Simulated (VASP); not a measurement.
## Pt: relaxation of cell and atoms with r2SCAN

Crystal: Pt.

```
Pt
1.0
     0.00000    1.96000    1.96000
     1.96000    0.00000    1.96000
     1.96000    1.96000    0.00000
Pt
1
Cartesian
  0.0000 0.0000 0.0000
```

| Property | Result |
| --- | --- |
| Program | VASP 6.6.1 |
| Task | relaxation of cell and atoms |
| Functional | r2SCAN |
| Potentials or basis | VASP PAW PBE potentials, release 64 (Pt) |
| Cutoff | 550 eV |
| k mesh | 10 × 10 × 10 |
| Occupations | fermi-dirac, width 0.05 eV |
| Spin | no spin polarisation |
| Target pressure | 20 GPa |
| Dipole correction | no |
| Further INCAR settings | ALGO = Normal; EDIFF = 1e-07; IBRION = 2; EDIFFG = -0.01; NSW = 50; ISIF = 3 |

```yaml
Relaxed_volume: 14.42 Å³/atom
Relaxed_cell: a = 2.732 Å, b = 2.732 Å, c = 2.732 Å, α = 60.00°, β = 60.00°, γ = 60.00°
Space_group_after_relaxing_to_0.1_Å: Fm-3m (No. 225)
Energy_change_on_relaxing_the_run_minimises_the_enthalpy: +49.3 meV/atom
Ionic_steps: 5
Pressure_after_relaxing: 20.1 GPa
Band_gap_on_the_k_mesh: zero (bands 5 and 6 overlap by 2.54 eV)
```

The path:
```tsv
step	energy change (eV)	largest force (eV/Å)	pressure (GPa)	volume (Å³)
1	0.0000	0.0000	5.31	15.06
2	0.8550	0.0000	112.60	12.25
3	0.0438	0.0000	18.88	14.46
4	0.0478	0.0000	19.74	14.43
5	0.0493	0.0000	20.06	14.42
```

Final structure:
```
Pt
1.0
     0.00000    1.93179    1.93179
     1.93179    0.00000    1.93179
     1.93179    1.93179    0.00000
Pt
1
Direct
  0.00000 0.00000 0.00000
```

Levels at points of the mesh, in eV from the Fermi level:
| k point | band 2 | band 3 | band 4 | band 5 | band 6 | band 7 | band 8 | band 9 |
| --- | --- | --- | --- | --- | --- | --- | --- | --- |
| (0.00, 0.00, 0.00) | -4.23 | -4.23 | -4.23 | -1.89 | -1.89 | 15.32 | 20.76 | 20.76 |
| (0.50, 0.00, 0.00) | -4.33 | -4.33 | -0.51 | 0.03 | 0.03 | 6.52 | 14.98 | 20.28 |
| (0.50, 0.50, 0.00) | -7.39 | -0.06 | 0.56 | 0.56 | 1.85 | 9.86 | 12.17 | 12.17 |

It took 4.1 min on 1 thread of Intel Xeon 8259CL (shared host), peak memory 0.16 GiB.

Caveat: the cell is relaxed towards a set pressure, so the run minimises the enthalpy, not the energy; the PAW data sets were made with another functional, which shifts forces and pressure a little; spin-orbit coupling is left out, which moves the levels of the heavy elements.
